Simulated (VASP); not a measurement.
## RbLaH: single point with PBE

Crystal: RbLaH.

```
CELL_PARAMETERS angstrom
4.21389 0.00000 0.00000
0.00000 4.21389 0.00000
0.00000 0.00000 9.25483
ATOMIC_POSITIONS crystal
La 0.00000 0.50000 0.16000
La 0.50000 0.00000 0.84000
H 0.00000 0.00000 0.00000
H 0.50000 0.50000 0.00000
Rb 0.00000 0.50000 0.67500
Rb 0.50000 0.00000 0.32500
```

```yaml
Program: VASP 6.6.1
Task: single point
Functional: PBE
Potentials_or_basis: VASP PAW PBE potentials, release 64 (La, H, Rb_sv)
Cutoff: 500 eV
k_mesh: 4 × 4 × 2
Occupations: tetrahedron
Spin: no spin polarisation
Dipole_correction: no
Further_INCAR_settings: ALGO = Normal; EDIFF = 1e-06; NBANDS = 30
```

The pressure is 2.3 GPa. The largest force is 2.649 eV/Å and the band gap on the k mesh is zero (bands 21 and 22 overlap by 1.33 eV).

Forces on the atoms (eV/Å):
```
La   0.000  0.000 -2.649
La   0.000  0.000  2.649
H    0.000  0.000  0.000
H    0.000  0.000  0.000
Rb   0.000  0.000 -1.178
Rb   0.000  0.000  1.178
```

Stress tensor (GPa, compression positive):
```
 3.46  0.00  0.00
 0.00  3.46  0.00
 0.00  0.00 -0.04
```

Levels at points of the mesh, in eV from the Fermi level:
```
           k point  band 17  band 18  band 19  band 20  band 21  band 22  band 23  band 24
(0.00, 0.00, 0.00)    -5.11    -3.91    -1.44    -1.22    -1.12    -0.32    -0.12     0.89
(0.50, 0.00, 0.00)    -4.21    -4.21    -0.55    -0.55    -0.32    -0.32     0.66     0.66
(0.50, 0.50, 0.00)    -3.85    -3.85    -0.98    -0.98     0.95     0.95     1.10     1.10
(0.00, 0.00, 0.50)    -5.02    -3.91    -2.09    -1.22    -0.74     0.01     0.03     0.78
(0.50, 0.00, 0.50)    -4.20    -4.20    -0.70    -0.70     0.19     0.19     0.73     0.73
(0.50, 0.50, 0.50)    -3.85    -3.85    -0.69    -0.69     0.42     0.42     0.95     0.95
```

Wall time 78 s on 1 thread of Intel Xeon 8481C, with other jobs on the host, peak memory 0.29 GiB.

Caveat: the k points lie up to 0.37 Å⁻¹ apart, too coarse for converged energies and pressures of a metal; spin-orbit coupling is left out, which moves the levels of the heavy elements; forces of over 1 eV/Å act on the atoms, so gaps and moduli don't describe the material at rest; tetrahedron occupations give inexact forces and stress in metals.
